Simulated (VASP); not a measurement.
SnSO, a slab with vacuum:

```
Sn O S
1.0
     3.42727    0.00000    0.00000
    -1.71363    2.96810    0.00000
     0.00000    0.00000   29.11079
Sn O S
1 1 1
Direct
  0.00000 0.00000 0.31604
  0.33333 0.66667 0.34767
  0.66667 0.33333 0.26378
```

Base run:

| Quantity | Value |
| --- | --- |
| Program | VASP 6.6.1 |
| Functional | r2SCAN |
| Potentials or basis | VASP PAW PBE potentials, release 64 (Sn_d, O, S) |
| Cutoff | 520 eV |
| k mesh | 6 × 6 × 1 |
| Occupations | gaussian, width 0.01 eV |
| Spin | no spin polarisation |

Its results: band gap on the k mesh 1.24 eV, direct; largest force 0.100 eV/Å.

Task: The run is repeated on the same cell with these changes: functional from r2SCAN to PBE. What comes out?

Result: Band gap on the k mesh 0.88 eV, direct; largest force 0.428 eV/Å.

r2SCAN gives the wider gap, since meta-GGAs in the generalised Kohn-Sham scheme recover part of the derivative discontinuity.

Caveats: spin-orbit coupling is left out, which moves the levels of the heavy elements; the PAW data sets were made with another functional, which shifts forces and pressure a little (some runs).

Wall-clock times with 3 atoms in the input: PBE single point, 82 s; r2SCAN single point, 5.1 min. They ran on one MPI rank of Intel Xeon Platinum 8375C (Ice Lake). Launch command: `mpirun -np 1 vasp_std > vasp.out`. Each time covers all that its run computed. The hosts were shared, so the times are rough.
